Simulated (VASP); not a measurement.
Write the native input for VASP 6.6.1 that does the following.

| Item | Value |
| --- | --- |
| Task | single point |
| Functional | PBE |
| Potentials or basis | VASP PAW PBE potentials, release 64 (Sr_sv, Al, O) |
| Cutoff | 520 eV |
| k mesh | 6 × 4 × 2 |
| Occupations | gaussian, width 0.2 eV |
| Spin | no spin polarisation |
| Dipole correction | no |
| Further INCAR settings | ALGO = Normal; EDIFF = 1e-06; NBANDS = 50 |

The structure of SrAlO lies in POSCAR:

```
SrAlO
1.0
    3.6046729234     -0.0007469746      0.0007571037
   -0.0018678834      7.1743608505      0.0050438867
    0.0023282152      0.0071237923     10.3237577671
Sr Al O
4 4 4
Direct
    0.5054965000      0.0002412756      0.6691113165
    0.4948581949      0.5002551135      0.6691594033
   -0.0038904848      0.2498120931      0.3309113142
    0.0038545295      0.7498077002      0.3307225631
    0.4999047373      0.0000014800      0.0800585518
    0.5000066676      0.4997459834      0.0801099560
    0.0000540398      0.2501075979      0.9198328641
   -0.0001066026      0.7500631392      0.9200261084
    0.5000292658      0.2500269074     -0.0009265015
    0.4998528823      0.7499926201     -0.0005495058
    0.0000865689      0.4999258503      0.0008289394
   -0.0001462985      1.0000202393      0.0007149906
```

These files were run (other wordings do the same):

INCAR

```
SYSTEM = SrAlO
  ALGO = Normal
  EDIFF = 1E-6
  ENCUT = 520
  GGA = PE
  ISIF = 2
  ISMEAR = 0
  LASPH = .True.
  LCHARG = .False.
  LREAL = .False.
  LWAVE = .False.
  NBANDS = 50
  NELM = 100
  PREC = Accurate
  SIGMA = 0.2
```

KPOINTS

```
k-points
0
Gamma
  6 4 2
  0 0 0
```

Potentials or basis: VASP PAW PBE potentials, release 64 (Sr_sv, Al, O).

Launch:

```bash
$ cat potpaw_PBE.64/Sr_sv/POTCAR potpaw_PBE.64/Al/POTCAR potpaw_PBE.64/O/POTCAR > POTCAR
$ mpirun -np 1 vasp_std > vasp.out
```

Results of the run:

- Pressure: 0.0 GPa
- Largest force: 0.005 eV/Å
- Band gap on the k mesh: zero (bands 38 and 39 overlap by 0.83 eV)

Wall time 7.6 min on 1 thread of Intel Xeon 8259CL (shared host), peak memory 0.52 GiB.
